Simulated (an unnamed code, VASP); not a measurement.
Ga4O in VASP and in the unnamed code

```
Ga O
1.0
    -2.15340    2.15340    3.89477
     2.15340   -2.15340    3.89477
     2.15340    2.15340   -3.89477
Ga O
4 1
Direct
  0.75629 0.75629 0.00000
  0.48798 0.98798 0.50000
  0.98798 0.48798 0.50000
  0.26051 0.26051 0.00000
  0.00725 0.00725 0.00000
```

Alike in both runs: task relaxation of cell and atoms; functional PBE; k mesh 6 × 6 × 6; occupations gaussian, width 0.1 eV; no spin polarisation.

|  | VASP | unnamed code |
| --- | --- | --- |
| version | VASP 6.6.1 | unnamed code |
| potentials or method | VASP PAW PBE potentials, release 64 (Ga_d, O), cutoff 600 eV | scalar-relativistic, plane waves, PAW |
| valence electrons in the cell | 58 | 58 |

The unnamed code gave:

- gap on the k mesh at the Fermi level, each at its own relaxed structure (eV): none
- relaxed volume (Å³/atom): 16.87
- relaxed length of the cell vector where the two differ most in proportion (Å): 4.927

Task: What did VASP give for the same quantities?

Result: gap on the k mesh at the Fermi level, each at its own relaxed structure (eV): none; relaxed volume (Å³/atom): 16.78; relaxed length of the cell vector where the two differ most in proportion (Å): 4.917.

A gap of «none» marks a metal or a gap that the smearing closes.

Noted on VASP's run: the volume moved by over 15 %.

Cost of the runs:

|  | VASP | unnamed code |
| --- | --- | --- |
| wall time | not given | 168 s |
| run on | 1 core | 1 thread |
| processor | AMD EPYC 9R45 (Zen 5) | Intel Xeon at 2.5 GHz (Skylake/Cascade Lake) |
| launch command | `mpirun -np 1 vasp_std > vasp.out` | `dft run input.yaml --threads 1 --pin off --max-ram 2560MiB --backend cpu --events-out ev --progress --plain --runs-dir out` |

Each time is that of a single run on a shared host, so it is rough. The unnamed code's time covers its whole relaxation, of 10 steps. The unnamed code was a development build.
